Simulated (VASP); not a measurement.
# WAu4Se2 (an interface model) in VASP: single point with PBEsol

Aim: the single point of WAu4Se2 (an interface model) with PBEsol.

All numbers are computed with VASP 6.6.1; they aren't measurements. Logs are shortened: lines on timing, memory, paths and dates and some standing lists are left out, and cuts for length are marked.

**1. The cell of the first run**

The cell holds layers of an interface, 21 atoms: a = 5.664 Å, b = 5.664 Å, c = 25.275 Å, α = 90.00°, β = 90.00°, γ = 120.00°.

**2. Single point, PBEsol**

The input, INCAR:

```
  ALGO = Normal
  DIPOL = 0.5 0.5 0.496
  EDIFF = 1E-6
  ENCUT = 400
  GGA = PS
  GGA_COMPAT = False
  IDIPOL = 3
  ISIF = 2
  ISMEAR = 1
  LASPH = True
  LCHARG = True
  LDIPOL = True
  LELF = True
  LREAL = False
  LVACPOTAV = True
  LVHAR = True
  LWAVE = False
  NBANDS = 121
  NELM = 120
  NELMDL = -8
  PREC = Accurate
  SIGMA = 0.1
```

The input, KPOINTS:

```
k-points
0
Gamma
  6 6 1
```

The input, POSCAR:

```
WAu4Se2
1.0
    0.0000000286      5.6641920759      0.0000000000
   -4.9053342440     -2.8320960132      0.0000000000
    0.0000000000      0.0000000000     25.2753991283
Au Se W
12 6 3
Direct
    0.0000000000      0.0000000000      0.2769491380
    0.0000000000      0.5000000000      0.2769491380
    0.5000000000      1.0000000000      0.2769491380
    0.5000000000      0.5000000000      0.2769491380
    0.3331473391      0.1661001722      0.3739638966
    0.3329528331      0.6668526609      0.3739638966
    0.8333333333      0.1666666667      0.3733766802
    0.8338998278      0.6670471669      0.3739638966
    0.6675013617      0.3341091100      0.4708505565
    0.6658908900      0.8333922517      0.4708505565
    0.1666077483      0.3324986383      0.4708505565
    0.1666666667      0.8333333333      0.4729359835
    0.8333333333      0.1666666667      0.5911168025
    0.5000000000      0.5000000000      0.5910962372
    0.1666666667      0.8333333333      0.5911409792
    0.8333333333      0.1666666667      0.7237679287
    0.5000000000      0.5000000000      0.7237843009
    0.1666666667      0.8333333333      0.7237514946
    0.1667168446      0.4999622283      0.6574872860
    0.8332453837      0.8332831554      0.6574872860
    0.5000377717      0.1667546163      0.6574872860
```

Potentials or basis: VASP PAW PBE potentials, release 64 (Au, Se, W_sv).

Command:

```
cat potpaw_PBE.64/Au/POTCAR potpaw_PBE.64/Se/POTCAR potpaw_PBE.64/W_sv/POTCAR > POTCAR
mpirun -np 1 vasp_std > vasp.out
```

OUTCAR:

```text
EDIFF = 1E-6
   ENCUT = 400
   GGA = PS
   ISIF = 2
   ISMEAR = 1
   LASPH = True
   LREAL = False
   NELM = 120
   NELMDL = -8
   PREC = Accurate

 ion  position               nearest neighbor table
   1  0.000  0.000  0.277-   3 2.83   3 2.83   4 2.83   4 2.83   2 2.83   2 2.83   7 2.93   8 2.95
                             5 2.95
   2  0.000  0.500  0.277-   4 2.83   4 2.83   3 2.83   3 2.83   1 2.83   1 2.83   7 2.93   6 2.95
                             8 2.95
   3  0.500  0.000  0.277-   1 2.83   1 2.83   2 2.83   2 2.83   4 2.83   4 2.83   7 2.93   5 2.95
                             6 2.95
   4  0.500  0.500  0.277-   2 2.83   2 2.83   1 2.83   1 2.83   3 2.83   3 2.83   8 2.95   6 2.95
                             5 2.95
   5  0.333  0.166  0.374-   8 2.83   6 2.83   7 2.83   7 2.83   8 2.84   6 2.84  11 2.94   3 2.95
                             1 2.95   9 2.95   4 2.95  12 2.99
   6  0.333  0.667  0.374-   8 2.83   5 2.83   7 2.83   7 2.83   8 2.84   5 2.84  10 2.94   2 2.95
                             3 2.95  11 2.95   4 2.95  12 2.99
   7  0.833  0.167  0.373-   5 2.83   6 2.83   8 2.83   8 2.83   6 2.83   5 2.83   3 2.93   2 2.93
                             1 2.93   9 2.96  11 2.96  10 2.96
   8  0.834  0.667  0.374-   6 2.83   5 2.83   7 2.83   7 2.83   6 2.84   5 2.84   9 2.94   1 2.95
                             2 2.95  10 2.95   4 2.95  12 2.99
   9  0.668  0.334  0.471-  12 2.83  11 2.83  10 2.83  11 2.83  10 2.83  12 2.84   8 2.94   5 2.95
                             7 2.96
  10  0.666  0.833  0.471-  12 2.83  11 2.83   9 2.83  11 2.83   9 2.83  12 2.84   6 2.94   8 2.95
                             7 2.96
  11  0.167  0.332  0.471-  12 2.83   9 2.83  10 2.83   9 2.83  10 2.83  12 2.84   5 2.94   6 2.95
                             7 2.96
  12  0.167  0.833  0.473-  10 2.83   9 2.83  11 2.83  11 2.84   9 2.84  10 2.84   6 2.99   8 2.99
                             5 2.99  15 2.99
  13  0.833  0.167  0.591-  21 2.53  19 2.53  20 2.53
  14  0.500  0.500  0.591-  19 2.53  20 2.53  21 2.53
  15  0.167  0.833  0.591-  19 2.53  21 2.53  20 2.53  12 2.99
  16  0.833  0.167  0.724-  21 2.52  19 2.52  20 2.52
  17  0.500  0.500  0.724-  19 2.52  20 2.52  21 2.52
  18  0.167  0.833  0.724-  19 2.52  21 2.52  20 2.52
  19  0.167  0.500  0.657-  17 2.52  18 2.52  16 2.52  15 2.53  13 2.53  14 2.53  20 3.27  21 3.27
                            21 3.27  20 3.27  20 3.27  21 3.27
  20  0.833  0.833  0.657-  17 2.52  18 2.52  16 2.52  15 2.53  13 2.53  14 2.53  19 3.27  21 3.27
                            21 3.27  19 3.27  21 3.27  19 3.27
  21  0.500  0.167  0.657-  17 2.52  18 2.52  16 2.52  15 2.53  13 2.53  14 2.53  19 3.27  20 3.27
                            19 3.27  20 3.27  20 3.27  19 3.27

  LATTYP: Found a hexagonal cell.
 ALAT       =     5.6641920759
 C/A-ratio  =     4.4623132107

  Lattice vectors:

 A1 = (   0.0000000286,   5.6641920759,   0.0000000000)
 A2 = (  -4.9053342440,  -2.8320960132,   0.0000000000)
 A3 = (   0.0000000000,   0.0000000000,  25.2753991283)

Analysis of symmetry for initial positions (statically):
=====================================================================
 Subroutine PRICEL returns:
 Original cell was already a primitive cell.

 Routine SETGRP: Setting up the symmetry group for a
 hexagonal supercell.

 Subroutine GETGRP returns: Found  3 space group operations
 (whereof  1 operations were pure point group operations)
 out of a pool of 24 trial point group operations.

The static configuration has the point symmetry C_1 .
 The point group associated with its full space group is C_3 .

Analysis of symmetry for dynamics (positions and initial velocities):
=====================================================================
 Subroutine PRICEL returns:
 Original cell was already a primitive cell.

 Routine SETGRP: Setting up the symmetry group for a
 hexagonal supercell.

 Subroutine GETGRP returns: Found  3 space group operations
 (whereof  1 operations were pure point group operations)
 out of a pool of 24 trial point group operations.

The dynamic configuration has the point symmetry C_1 .
 The point group associated with its full space group is C_3 .

 Subroutine INISYM returns: Found  3 space group operations
 (whereof  1 operations are pure point group operations),
 and found     1 'primitive' translations

----------------------------------------------------------------------------------------

                                     Primitive cell

  volume of cell :     702.2708

  direct lattice vectors                    reciprocal lattice vectors
     0.000000029  5.664192076  0.000000000    -0.101929853  0.176547686  0.000000000
    -4.905334244 -2.832096013  0.000000000    -0.203859707  0.000000001  0.000000000
     0.000000000  0.000000000 25.275399128     0.000000000  0.000000000  0.039564163

[... 70 lines left out ...]

 Subroutine IBZKPT returns following result:
 ===========================================

 Found      8 irreducible k-points:

 Following reciprocal coordinates:
            Coordinates               Weight
  0.000000  0.000000  0.000000      1.000000
  0.166667  0.000000  0.000000      6.000000
  0.333333  0.000000  0.000000      6.000000
  0.500000  0.000000  0.000000      3.000000
  0.166667  0.166667  0.000000      6.000000
  0.333333  0.166667  0.000000      6.000000
 -0.333333  0.500000  0.000000      6.000000
  0.333333  0.333333  0.000000      2.000000
   k-points           NKPTS =      8   k-points in BZ     NKDIM =      8   number of bands    NBANDS=    121
   number of dos      NEDOS =    301   number of ions     NIONS =     21
   total plane-waves  NPLWV = 268800
   dimension x,y,z NGX =    40 NGY =   40 NGZ =  168
   dimension x,y,z NGXF=    80 NGYF=   80 NGZF=  336
   ions per type =              12   6   3
   NGX,Y,Z   is equivalent  to a cutoff of  11.74, 11.74, 11.05 a.u.
   NGXF,Y,Z  is equivalent  to a cutoff of  23.48, 23.48, 22.10 a.u.
 SYSTEM =  unknown system
   PREC   = accura    normal or accurate (medium, high low for compatibility)
   ISTART =      0    job   : 0-new  1-cont  2-samecut
   ICHARG =      2    charge: 1-file 2-atom 10-const
   ISPIN  =      1    spin polarized calculation?
   LNONCOLLINEAR =      F non collinear calculations
   LSORBIT =      F    spin-orbit coupling
   LASPH  =      T    aspherical Exc in radial PAW
   ENCUT  =  400.0 eV  29.40 Ry    5.42 a.u.   9.24  9.24 41.22*2*pi/ulx,y,z
   NELM   =    120;   NELMIN=  2; NELMDL= -8     # of ELM steps
   EDIFF  = 0.1E-05   stopping-criterion for ELM
   LREAL  =      F    real-space projection
   EDIFFG = 0.1E-04   stopping-criterion for IOM
   NSW    =      0    number of steps for IOM
   IBRION =     -1    ionic relax: 0-MD 1-quasi-New 2-CG
   NFREE  =      0    steps in history (QN), initial steepest desc. (CG)
   ISIF   =      2    stress and relaxation
   ISYM   =      2    0-nonsym 1-usesym 2-fastsym
   POTIM  = 0.5000    time-step for ionic-motion
   TEBEG  =    0.0;   TEEND  =   0.0 temperature during run
   PSTRESS=    0.0 pullay stress
   NELECT =     210.0000    total number of electrons
   NUPDOWN=      -1.0000    fix difference up-down
   EMIN   =  10.00;   EMAX   =-10.00  energy-range for DOS
   EFERMI =   0.00;   METHOD = LEGACY
   ISMEAR =     1;   SIGMA  =   0.10  broadening in eV -4-tet -1-fermi 0-gaus
   EFERMI_NEDOS =   21; number of points for ismear=-14 and -15
   IALGO  =     38    algorithm
   IMIX   =      4    mixing-type and parameters
     AMIX     =   0.40;   BMIX     =  1.00
     AMIX_MAG =   1.60;   BMIX_MAG =  1.00
  volume/ion in A,a.u.               =      33.44       225.67
  Fermi-wavevector in a.u.,A,eV,Ry     =   1.094745  2.068769 16.306135  1.198467
  Thomas-Fermi vector in A             =   2.231056
   LORBIT       =      0    0 simple, 1 ext, 2 COOP (PROOUT), +10 PAW based schemes
   GGA     = PS    functional components
   LHFCALC =     F    Hartree Fock is set to
   AEXX    =    0.0000 exact exchange contribution
   IVDW    =     0    specifies the selected vdW correction
   LEPSILON=     F    determine dielectric tensor
   LRPA    =     F    only Hartree local field effects (RPA)
 non-spin polarized calculation
 Methfessel and Paxton  Order N= 1 SIGMA  =   0.10
  energy-cutoff  :      400.00
  volume of cell :      702.27
 maximum number of plane-waves:     12786
 NGX is ok and might be reduce to    40
   NGX = 19   NGY = 19   NGZ = 83

 dipolmoment           0.000000      0.000000      0.414606 electrons x Angstroem

 number of electron     210.0000001 magnetization

 dipolmoment           0.000000      0.000000     -0.127834 electrons x Angstroem

 Free energy of the ion-electron system (eV)
  ---------------------------------------------------
  ext. energy  EPLUGINS =         0.00000000
  ---------------------------------------------------
  free energy    TOTEN  =      -114.02847415 eV

  energy without entropy =     -114.02812331  energy(sigma->0) =     -114.02835720

 E-fermi :   1.9005     XC(G=0):  -7.1558

 val. band max:        1.8979101922   @ k =   0.5000   0.0000   0.0000
 cond. band min:       1.9190521983   @ k =   0.5000   0.0000   0.0000
 fundamental gap:      0.0211420061
 Fermi energy:         1.9004623591

 k-point     1 :       0.0000    0.0000    0.0000
  band No.  band energies     occupation
      1     -72.4094      2.00000
      2     -72.3966      2.00000
      3     -72.3966      2.00000
      4     -36.7072      2.00000
      5     -36.7062      2.00000
      6     -36.6832      2.00000
[... 949 lines left out ...]
    116       4.8362      0.00000
    117       4.8472      0.00000
 [bands above 117 left out]

------------------------ aborting loop because EDIFF is reached ----------------------------------------

  FORCE on cell =-STRESS in cart. coord.  units (eV):
  Direction    XX          YY          ZZ          XY          YZ          ZX
  --------------------------------------------------------------------------------------
  -------------------------------------------------------------------------------------
  Total       -7.9361431     -7.9361431      0.2762335      0.0000002      0.0000000     -0.0000000
  in kB      -18.1057065    -18.1057065      0.6302058      0.0000004      0.0000000     -0.0000000
  external PRESSURE =     -11.8604024 kB  Pullay stress =       0.0000000 kB

 VOLUME and BASIS-vectors are now :
 -----------------------------------------------------------------------------
  energy-cutoff  :      400.00
  volume of cell :      702.27
      direct lattice vectors                 reciprocal lattice vectors
     0.000000029  5.664192076  0.000000000    -0.101929853  0.176547686  0.000000000
    -4.905334244 -2.832096013  0.000000000    -0.203859707  0.000000001  0.000000000
     0.000000000  0.000000000 25.275399128     0.000000000  0.000000000  0.039564163

 POSITION                                       TOTAL-FORCE (eV/Angst)
 -----------------------------------------------------------------------------------
      0.00000      0.00000      7.00000         0.002834      0.004431     -0.024987
     -2.45267     -1.41605      7.00000        -0.005255      0.000239     -0.024987
      0.00000      2.83210      7.00000         0.002420     -0.004670     -0.024987
     -2.45267      1.41605      7.00000        -0.000000     -0.000000      0.016228
     -0.81478      1.41660      9.45209         0.005602      0.000780      0.030132
     -3.27114     -0.00268      9.45209        -0.002125     -0.005241      0.030132
[... 13 lines left out ...]
     -4.08753      2.35972     16.61825        -0.000406     -0.003254      0.004040
     -0.81799      2.36004     16.61825        -0.002615      0.001978      0.004040
 -----------------------------------------------------------------------------------
    total drift:                               -0.000003      0.000002     -0.001149

  FREE ENERGIE OF THE ION-ELECTRON SYSTEM (eV)
  ---------------------------------------------------
  free  energy   TOTEN  =      -114.0284741508 eV

  energy  without entropy=     -114.0281233099  energy(sigma->0) =     -114.02835720

 vacuum level on the upper side and lower side of the slab         6.692         7.524
```

Wall time 56 min (1 thread of Intel Xeon 8259CL, shared host); peak memory 0.82 GiB.

What came out:

```
Free energy            : -114.0285 eV
Largest force          : 0.044 eV/Å
Band gap on the k mesh : zero (bands 105 and 106 overlap by 0.67 eV)
```

Forces on the atoms (eV/Å):
```
Au   0.003  0.004 -0.025
Au  -0.005  0.000 -0.025
Au   0.002 -0.005 -0.025
Au   0.000  0.000  0.016
Au   0.006  0.001  0.030
Au  -0.002 -0.005  0.030
Au   0.000  0.000  0.013
Au  -0.003  0.004  0.030
Au  -0.005  0.001 -0.019
Au   0.002 -0.005 -0.019
Au   0.003  0.004 -0.019
Au   0.000  0.000  0.006
Se   0.000  0.000 -0.042
Se   0.000  0.000 -0.042
Se   0.000  0.000 -0.044
Se   0.000  0.000  0.041
Se   0.000  0.000  0.040
Se   0.000  0.000  0.041
W    0.003  0.001  0.004
W    0.000 -0.003  0.004
W   -0.003  0.002  0.004
```

Caveat: the PAW data sets were made with another functional, which shifts forces and pressure a little; spin-orbit coupling is left out, which moves the levels of the heavy elements.

The gap in the log of VASP goes by the Fermi energy; the results here count the filled bands.